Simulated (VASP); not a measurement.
# V (Cmce) in VASP: a series of runs

The runs below take V through relaxation of cell and atoms, single point, with PBEsol.

Program: VASP 6.6.1. These are calculated values, not measurements. Logs are shortened: lines on timing, memory, paths and dates and some standing lists are left out, and cuts for length are marked.

**1. The cell of the first run**

Symmetry: Cmce, No. 64, orthorhombic system. Conventional cell: a = 3.024 Å, b = 9.592 Å, c = 4.001 Å, α = 90.00°, β = 90.00°, γ = 90.00°. V (site symmetry m) has 3 V at 1.98 to 2.01 Å within 2.6 Å.

**2. Relaxation of cell and atoms, PBEsol**

The input, INCAR:

```
SYSTEM = V
PREC = Accurate
ENCUT = 600
EDIFF = 1E-7
ISMEAR = 0
SIGMA = 0.1
LREAL = .False.
LASPH = .True.
NELM = 60
ALGO = Normal
ISIF = 3
LWAVE = .False.
LCHARG = .False.
GGA = PS
IBRION = 2
NSW = 90
EDIFFG = -0.04
```

The input, KPOINTS:

```
regular mesh
0
Gamma
  6 6 4
  0 0 0
```

The input, POSCAR:

```
V
1.0
    1.5118855153     -4.7960114534      0.0000000000
    1.5118855153      4.7960114534      0.0000000000
    0.0000000000      0.0000000000      4.0012438411
V
4
Direct
    0.0980000000      0.9020000000      0.9100000000
    0.5980000000      0.4020000000      0.5900000000
    0.9020000000      0.0980000000      0.0900000000
    0.4020000000      0.5980000000      0.4100000000
```

Potentials or basis: VASP PAW PBE potentials, release 64 (V_sv).

The run is started by

```console
cat potpaw_PBE.64/V_sv/POTCAR > POTCAR
mpirun -np 1 vasp_std > vasp.out
```

OUTCAR:

```text
SYSTEM = V
   PREC = Accurate
   ENCUT = 600
   EDIFF = 1E-7
   ISMEAR = 0
   LREAL = .False.
   LASPH = .True.
   NELM = 60
   ISIF = 3
   GGA = PS
   IBRION = 2
   NSW = 90
   EDIFFG = -0.04

 ion  position               nearest neighbor table
   1  0.098  0.902  0.910-   2 1.98   2 1.98   3 2.01
   2  0.598  0.402  0.590-   1 1.98   1 1.98   4 2.01
   3  0.902  0.098  0.090-   4 1.98   4 1.98   1 2.01
   4  0.402  0.598  0.410-   3 1.98   3 1.98   2 2.01

  LATTYP: Found a base centered orthorhombic cell.
 ALAT       =     3.0237710306
 B/A-ratio  =     3.1722054381
 C/A-ratio  =     1.3232628399

  Lattice vectors:

 A1 = (   1.5118855153,  -4.7960114534,   0.0000000000)
 A2 = (   1.5118855153,   4.7960114534,   0.0000000000)
 A3 = (   0.0000000000,   0.0000000000,   4.0012438411)

Analysis of symmetry for initial positions (statically):
=====================================================================
 Subroutine PRICEL returns:
 Original cell was already a primitive cell.

 Routine SETGRP: Setting up the symmetry group for a
 base centered orthorhombic supercell.

 Subroutine GETGRP returns: Found  8 space group operations
 (whereof  4 operations were pure point group operations)
 out of a pool of  8 trial point group operations.

The static configuration has the point symmetry C_2h.
 The point group associated with its full space group is D_2h.

Analysis of symmetry for dynamics (positions and initial velocities):
=====================================================================
 Subroutine PRICEL returns:
 Original cell was already a primitive cell.

 Routine SETGRP: Setting up the symmetry group for a
 base centered orthorhombic supercell.

 Subroutine GETGRP returns: Found  8 space group operations
 (whereof  4 operations were pure point group operations)
 out of a pool of  8 trial point group operations.

The dynamic configuration has the point symmetry C_2h.
 The point group associated with its full space group is D_2h.

 Subroutine INISYM returns: Found  8 space group operations
 (whereof  4 operations are pure point group operations),
 and found     1 'primitive' translations

----------------------------------------------------------------------------------------

                                     Primitive cell

  volume of cell :      58.0262

  direct lattice vectors                    reciprocal lattice vectors
     1.511885515 -4.796011453  0.000000000     0.330712871 -0.104253296  0.000000000
     1.511885515  4.796011453  0.000000000     0.330712871  0.104253296  0.000000000
     0.000000000  0.000000000  4.001243841     0.000000000  0.000000000  0.249922284

  length of vectors
     5.028670169  5.028670169  4.001243841     0.346756042  0.346756042  0.249922284

  position of ions in fractional coordinates (direct lattice)
     0.098000000  0.902000000  0.910000000
     0.598000000  0.402000000  0.590000000
     0.902000000  0.098000000  0.090000000
     0.402000000  0.598000000  0.410000000

  ion indices of the primitive-cell ions
   primitive index   ion index
                 1           1
                 2           2
                 3           3
                 4           4

----------------------------------------------------------------------------------------

 KPOINTS: regular mesh

Automatic generation of k-mesh.
 Grid dimensions read from file:
 generate k-points for:    6    6    4

 Generating k-lattice:

  Cartesian coordinates                     Fractional coordinates (reciprocal lattice)
     0.055118812 -0.017375549  0.000000000     0.166666667  0.000000000  0.000000000
     0.055118812  0.017375549  0.000000000     0.000000000  0.166666667  0.000000000
     0.000000000  0.000000000  0.062480571     0.000000000  0.000000000  0.250000000

  Length of vectors
     0.057792674  0.057792674  0.062480571

  Shift w.r.t. Gamma in fractional coordinates (k-lattice)
     0.000000000  0.000000000  0.000000000

 Subroutine IBZKPT returns following result:
 ===========================================

 Found     39 irreducible k-points:

 Following reciprocal coordinates:
            Coordinates               Weight
  0.000000  0.000000  0.000000      1.000000
  0.166667  0.000000  0.000000      4.000000
  0.333333 -0.000000  0.000000      4.000000
  0.500000  0.000000  0.000000      2.000000
  0.166667  0.166667  0.000000      2.000000
  0.333333  0.166667  0.000000      4.000000
[... 16 lines left out ...]
  0.333333  0.333333  0.250000      4.000000
  0.500000  0.333333  0.250000      8.000000
 [... further k-points ...]
   k-points           NKPTS =     39   k-points in BZ     NKDIM =     39   number of bands    NBANDS=     31
   number of dos      NEDOS =    301   number of ions     NIONS =      4
   total plane-waves  NPLWV =  51200
   dimension x,y,z NGX =    40 NGY =   40 NGZ =   32
   dimension x,y,z NGXF=    80 NGYF=   80 NGZF=   64
   ions per type =               4
   NGX,Y,Z   is equivalent  to a cutoff of  13.22, 13.22, 13.30 a.u.
   NGXF,Y,Z  is equivalent  to a cutoff of  26.45, 26.45, 26.59 a.u.
 SYSTEM =  V
   PREC   = accura    normal or accurate (medium, high low for compatibility)
   ISTART =      0    job   : 0-new  1-cont  2-samecut
   ICHARG =      2    charge: 1-file 2-atom 10-const
   ISPIN  =      1    spin polarized calculation?
   LNONCOLLINEAR =      F non collinear calculations
   LSORBIT =      F    spin-orbit coupling
   LASPH  =      T    aspherical Exc in radial PAW
   ENCUT  =  600.0 eV  44.10 Ry    6.64 a.u.  10.04 10.04  7.99*2*pi/ulx,y,z
   NELM   =     60;   NELMIN=  2; NELMDL= -5     # of ELM steps
   EDIFF  = 0.1E-06   stopping-criterion for ELM
   LREAL  =      F    real-space projection
   EDIFFG = -.4E-01   stopping-criterion for IOM
   NSW    =     90    number of steps for IOM
   IBRION =      2    ionic relax: 0-MD 1-quasi-New 2-CG
   NFREE  =      1    steps in history (QN), initial steepest desc. (CG)
   ISIF   =      3    stress and relaxation
   ISYM   =      2    0-nonsym 1-usesym 2-fastsym
   POTIM  = 0.5000    time-step for ionic-motion
   TEBEG  =    0.0;   TEEND  =   0.0 temperature during run
   PSTRESS=    0.0 pullay stress
   NELECT =      52.0000    total number of electrons
   NUPDOWN=      -1.0000    fix difference up-down
   EMIN   =  10.00;   EMAX   =-10.00  energy-range for DOS
   EFERMI =   0.00;   METHOD = LEGACY
   ISMEAR =     0;   SIGMA  =   0.10  broadening in eV -4-tet -1-fermi 0-gaus
   EFERMI_NEDOS =   21; number of points for ismear=-14 and -15
   IALGO  =     38    algorithm
   IMIX   =      4    mixing-type and parameters
     AMIX     =   0.40;   BMIX     =  1.00
     AMIX_MAG =   1.60;   BMIX_MAG =  1.00
  volume/ion in A,a.u.               =      14.51        97.90
  Fermi-wavevector in a.u.,A,eV,Ry     =   1.578342  2.982635 33.894356  2.491165
  Thomas-Fermi vector in A             =   2.678888
   LORBIT       =      0    0 simple, 1 ext, 2 COOP (PROOUT), +10 PAW based schemes
   GGA     = PS    functional components
   LHFCALC =     F    Hartree Fock is set to
   AEXX    =    0.0000 exact exchange contribution
   IVDW    =     0    specifies the selected vdW correction
   LEPSILON=     F    determine dielectric tensor
   LRPA    =     F    only Hartree local field effects (RPA)
 conjugate gradient relaxation of ions
 non-spin polarized calculation
 Gauss-broadening in eV      SIGMA  =   0.10
  energy-cutoff  :      600.00
  volume of cell :       58.03
 maximum number of plane-waves:      1952
   NGX = 21   NGY = 21   NGZ = 15

--------------------------------------- Ionic step        1  -------------------------------------------

 number of electron      52.0000003 magnetization

 Free energy of the ion-electron system (eV)
  ---------------------------------------------------
  ext. energy  EPLUGINS =         0.00000000
  ---------------------------------------------------
  free energy    TOTEN  =       -29.94087920 eV

  energy without entropy =      -29.89567336  energy(sigma->0) =      -29.91827628

------------------------ aborting loop because EDIFF is reached ----------------------------------------

  FORCE on cell =-STRESS in cart. coord.  units (eV):
  Direction    XX          YY          ZZ          XY          YZ          ZX
  --------------------------------------------------------------------------------------
  -------------------------------------------------------------------------------------
  Total        9.2257465      7.2662470     10.5410596      0.0000000     -0.0000000      0.0000000
  in kB      254.7346173    200.6303393    291.0520872      0.0000000     -0.0000000      0.0000000
  external PRESSURE =     248.8056812 kB  Pullay stress =       0.0000000 kB
[... 95 lines left out ...]
  FREE ENERGIE OF THE ION-ELECTRON SYSTEM (eV)
  ---------------------------------------------------
  free  energy   TOTEN  =       -33.7243885221 eV

  energy  without entropy=      -33.6769880549  energy(sigma->0) =      -33.70068829

 E-fermi :   9.9991     XC(G=0): -13.0418

 val. band max:        9.9966523281   @ k =   0.1667   0.0000   0.5000
 cond. band min:      10.0237237014   @ k =   0.5000   0.3333   0.0000
 fundamental gap:      0.0270713733
 Fermi energy:         9.9990833394

 k-point     1 :       0.0000    0.0000    0.0000
  band No.  band energies     occupation
      1     -53.8125      2.00000
      2     -53.5832      2.00000
      3     -53.5593      2.00000
      4     -53.3741      2.00000
      5     -28.3643      2.00000
      6     -28.1213      2.00000
[... 805 lines left out ...]
     30      11.5444      0.00000
     31      11.6256      0.00000

 [... further k-points ...]

[... ionic steps 4 to 12 ...]

--------------------------------------- Ionic step       13  -------------------------------------------

 number of electron      51.9999996 magnetization

------------------------ aborting loop because EDIFF is reached ----------------------------------------

  FORCE on cell =-STRESS in cart. coord.  units (eV):
  Direction    XX          YY          ZZ          XY          YZ          ZX
  --------------------------------------------------------------------------------------
  -------------------------------------------------------------------------------------
  Total        0.0602743      0.2674244      0.0658693      0.0000000      0.0000000      0.0000000
  in kB        1.8103133      8.0319790      1.9783575      0.0000000      0.0000000      0.0000000
  external PRESSURE =       3.9402166 kB  Pullay stress =       0.0000000 kB
[... 61 lines left out ...]
  energy  without entropy=      -37.4900795104  energy(sigma->0) =      -37.50042228

--------------------------------------- Ionic step       15  -------------------------------------------

 number of electron      51.9999994 magnetization

 Free energy of the ion-electron system (eV)
  ---------------------------------------------------
  ext. energy  EPLUGINS =         0.00000000
  ---------------------------------------------------
  free energy    TOTEN  =       -37.51078948 eV

  energy without entropy =      -37.49009895  energy(sigma->0) =      -37.50044421

 E-fermi :  10.0185     XC(G=0): -13.0389

 val. band max:        9.9640418584   @ k =   0.1667   0.1667   0.2500
 cond. band min:      10.0299466636   @ k =   0.3333   0.1667   0.2500
 fundamental gap:      0.0659048052
 Fermi energy:        10.0185021754

 k-point     1 :       0.0000    0.0000    0.0000
  band No.  band energies     occupation
      1     -53.8142      2.00000
      2     -53.5915      2.00000
      3     -53.5472      2.00000
      4     -53.3711      2.00000
      5     -28.3725      2.00000
      6     -28.1125      2.00000
[... 805 lines left out ...]
     30      11.5504      0.00000
     31      11.6499      0.00000

 [... further k-points ...]

------------------------ aborting loop because EDIFF is reached ----------------------------------------

  FORCE on cell =-STRESS in cart. coord.  units (eV):
  Direction    XX          YY          ZZ          XY          YZ          ZX
  --------------------------------------------------------------------------------------
  -------------------------------------------------------------------------------------
  Total       -0.1113779     -0.0175184     -0.1411270      0.0000000     -0.0000000      0.0000000
  in kB       -3.3324864     -0.5241601     -4.2225940      0.0000000     -0.0000000      0.0000000
  external PRESSURE =      -2.6930802 kB  Pullay stress =       0.0000000 kB
[... 19 lines left out ...]
  FREE ENERGIE OF THE ION-ELECTRON SYSTEM (eV)
  ---------------------------------------------------
  free  energy   TOTEN  =       -37.5107894811 eV

  energy  without entropy=      -37.4900989475  energy(sigma->0) =      -37.50044421

 reached required accuracy - stopping structural energy minimisation
```

It took 11 min on 1 thread of Intel Xeon Platinum 8559C (Emerald Rapids), shared host; peak memory 0.25 GiB.

What came out:

- Free energy: -37.5108 eV
- Relaxed volume: 13.39 Å³/atom
- Relaxed cell: a = 4.651 Å, b = 4.651 Å, c = 4.264 Å, α = 90.00°, β = 90.00°, γ = 144.51°
- Space group after relaxing (to 0.1 Å): Fmmm (No. 69)
- Energy gained by relaxing: 1892.5 meV/atom
- Ionic steps: 15
- Pressure after relaxing: -0.3 GPa
- Largest force after relaxing: 0.017 eV/Å
- Band gap on the k mesh: zero (bands 26 and 27 overlap by 0.64 eV)

Forces on the atoms (eV/Å):
```
V    0.000 -0.004  0.017
V    0.000 -0.004 -0.017
V    0.000  0.004 -0.017
V    0.000  0.004  0.017
```

Step by step:
| step | energy change (eV) | largest force (eV/Å) | pressure (GPa) | volume (Å³) |
| --- | --- | --- | --- | --- |
| 1 | 0.0000 | 6.4845 | 24.88 | 58.03 |
| 2 | -3.2599 | 0.9373 | -28.21 | 79.05 |
| 3 | -3.7835 | 2.0310 | -20.20 | 72.60 |
| 4 | -6.9103 | 1.2191 | -16.43 | 59.74 |
| 5 | -7.3900 | 0.9584 | 3.38 | 53.04 |
| 6 | -7.4505 | 0.3980 | -5.41 | 55.14 |
| 7 | -7.4593 | 0.4487 | -3.58 | 54.64 |
| 8 | -7.5375 | 0.1220 | 2.72 | 52.58 |
| 9 | -7.5375 | 0.1207 | 2.60 | 52.61 |
| 10 | -7.5625 | 0.2363 | -0.75 | 53.56 |
| 11 | -7.5625 | 0.2347 | -0.70 | 53.55 |
| 12 | -7.5690 | 0.0695 | 0.46 | 53.33 |
| 13 | -7.5690 | 0.0747 | 0.39 | 53.34 |
| 14 | -7.5699 | 0.0074 | -0.38 | 53.58 |
| 15 | -7.5699 | 0.0172 | -0.27 | 53.55 |

Final structure:
```
CELL_PARAMETERS angstrom
1.41754 -4.42977 0.00000
1.41754 4.42977 0.00000
0.00000 0.00000 4.26377
ATOMIC_POSITIONS crystal
V 0.13568 0.86432 0.99976
V 0.63568 0.36432 0.50024
V 0.86432 0.13568 0.00024
V 0.36432 0.63568 0.49976
```

Caveat: the k points lie up to 0.39 Å⁻¹ apart in the final cell, too coarse for converged energies and pressures of a metal; the PAW data sets were made with another functional, which shifts forces and pressure a little.

**3. Single point, PBEsol, collinear spin, ferromagnetic start**

The input, INCAR:

```
PREC     = Accurate       # precision mode
ENCUT    = 520            # plane-wave cutoff, eV
EDIFF    = 1E-6           # SCF threshold, eV
ISMEAR   = 0              # smearing method
SIGMA    = 0.1            # smearing width, eV
LREAL    = F              # projectors in reciprocal space
LASPH    = T              # aspherical terms in the spheres
NELM     = 150            # most SCF steps
ALGO     = Fast           # electronic algorithm
ISIF     = 2              # what is computed and relaxed
LWAVE    = F              # write WAVECAR
LCHARG   = T              # write CHGCAR
ISPIN    = 2              # spin polarisation
MAGMOM   = 2 2 2 2        # initial moments
LORBIT   = 11             # projections on sites
LMAXMIX  = 4              # l up to which the mixer works
GGA      = PS             # functional
LELF     = T              # ELF
LVHAR    = T            
NBANDS   = 38             # bands
```

The input, KPOINTS:

```
regular mesh
0
Gamma
  6 6 4
```

POSCAR is that of step 2.

Potentials or basis: VASP PAW PBE potentials, release 64 (V_sv).

The run is started by

```console
cat potpaw_PBE.64/V_sv/POTCAR > POTCAR
mpirun -np 1 vasp_std > vasp.out
```

It took 4.2 min on 1 thread of Intel Xeon Platinum 8559C (Emerald Rapids), shared host; peak memory 0.31 GiB.

Results (log left out):

```
Free energy                                           : -29.9399 eV
Pressure                                              : 25.0 GPa
Largest force                                         : 6.483 eV/Å
Net moment                                            : 0.36 μB per cell
Site moments                                          : V +0.09 μB
Valence electrons inside the program's atomic spheres : V 12.28
```

Forces in eV/Å, atoms in the order of the input:
```
V    0.000 -4.106  5.017
V    0.000 -4.106 -5.017
V    0.000  4.106 -5.017
V    0.000  4.106  5.017
```

Stress tensor (GPa, compression positive):
```
25.67  0.00  0.00
 0.00 20.21  0.00
 0.00  0.00 29.10
```

Levels at points of the mesh, in eV from the Fermi level:
Spin up:
| k point | band 24 | band 25 | band 26 | band 27 | band 28 | band 29 |
| --- | --- | --- | --- | --- | --- | --- |
| (0.00, 0.00, 0.00) | -1.06 | -0.84 | 0.07 | 0.52 | 0.74 | 1.19 |
| (0.50, 0.00, 0.00) | -0.40 | -0.14 | -0.14 | 0.72 | 0.72 | 1.00 |
| (0.50, 0.50, 0.00) | -2.08 | -1.01 | -0.02 | 0.34 | 0.42 | 0.87 |
| (0.00, 0.00, 0.50) | -1.32 | -1.10 | -1.10 | -1.08 | -1.08 | -0.01 |
| (0.50, 0.00, 0.50) | -0.86 | 0.26 | 0.26 | 0.27 | 0.27 | 1.08 |
| (0.50, 0.50, 0.50) | -1.39 | -1.10 | -1.10 | -1.09 | -1.09 | 0.54 |
Spin down:
```csv
k point,band 22,band 23,band 24,band 25,band 26,band 27,band 28,band 29,band 30,band 31
"(0.00, 0.00, 0.00)",-2.42,-2.03,-1.00,-0.77,0.16,0.59,0.80,1.26,1.61,1.75
"(0.50, 0.00, 0.00)",-2.17,-0.31,-0.31,-0.05,-0.05,0.78,0.78,1.08,1.08,1.65
"(0.50, 0.50, 0.00)",-2.55,-2.01,-2.00,-0.94,0.07,0.43,0.49,0.94,1.14,1.59
"(0.00, 0.00, 0.50)",-2.02,-1.24,-1.24,-1.03,-1.03,-0.99,-0.99,0.06,0.06,2.96
"(0.50, 0.00, 0.50)",-1.21,-0.79,-0.79,0.34,0.34,0.35,0.35,1.16,1.16,1.58
"(0.50, 0.50, 0.50)",-2.57,-1.31,-1.31,-1.03,-1.03,-1.00,-1.00,0.61,0.61,2.74
```

Caveat: the k points lie up to 0.39 Å⁻¹ apart; atoms lie so close that the PAW spheres overlap strongly, which falsifies energies and pressures; a moment this small can come from the mesh or the smearing; the PAW data sets were made with another functional, which shifts forces and pressure a little.

The gap in the log of VASP goes by the Fermi energy; the results here count the filled bands.